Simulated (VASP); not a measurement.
Crystal: SiSeF2.

```xyz
4
Lattice="4.7614 0.0000 0.0000 0.0000 4.7614 0.0000 0.0000 0.0000 2.7120" Properties=species:S:1:pos:R:3 pbc="T T T"
Si    2.3807    2.3807    1.3560
Se    0.0000    0.0000    0.0000
F     0.0000    2.3807    0.0000
F     2.3807    0.0000    0.0000
```

The cell was generated, and may not be a known phase.

- Program: VASP 6.6.1
- Task: relaxation of cell and atoms
- Functional: PBE
- Potentials or basis: VASP PAW PBE potentials, release 64 (Si, Se, F)
- Cutoff: 600 eV
- k mesh: 4 × 4 × 6
- Occupations: gaussian, width 0.1 eV
- Spin: no spin polarisation

At the start: pressure -0.3 GPa; volume 15.37 Å³/atom.

Problem. How do energy, volume and symmetry change on relaxing?

Solution. Over 5 steps the energy falls by 23.7 meV/atom and the volume is 15.10 Å³/atom (-1.8 %); space group P4/mmm (No. 123, to 0.1 Å) before and after.

The path:
```csv
step,energy change (eV),largest force (eV/Å),pressure (GPa),volume (Å³)
1,0.0000,0.0000,-0.25,61.48
2,-0.0765,0.0000,-0.63,61.23
3,-0.0924,0.0000,-0.63,61.07
4,-0.0940,0.0000,-0.62,61.00
5,-0.0949,0.0000,0.10,60.41
```

Final structure:
```
Si Se F
1.0
     4.85175    0.00000    0.00000
     0.00000    4.85175    0.00000
     0.00000    0.00000    2.56619
Si Se F
1 1 2
Direct
  0.50000 0.50000 0.50000
  0.00000 0.00000 0.00000
  0.00000 0.50000 0.00000
  0.50000 0.00000 0.00000
```

Caveat: the k points lie up to 0.41 Å⁻¹ apart in the final cell, too coarse for converged energies and pressures of a metal.

The PBE cell relaxation behind this (4 atoms in its input) needed 45 s of wall time on one MPI rank of Intel Xeon 6975P-C (Granite Rapids). The command was `mpirun -np 1 vasp_std > vasp.out`. The host was shared with other jobs.
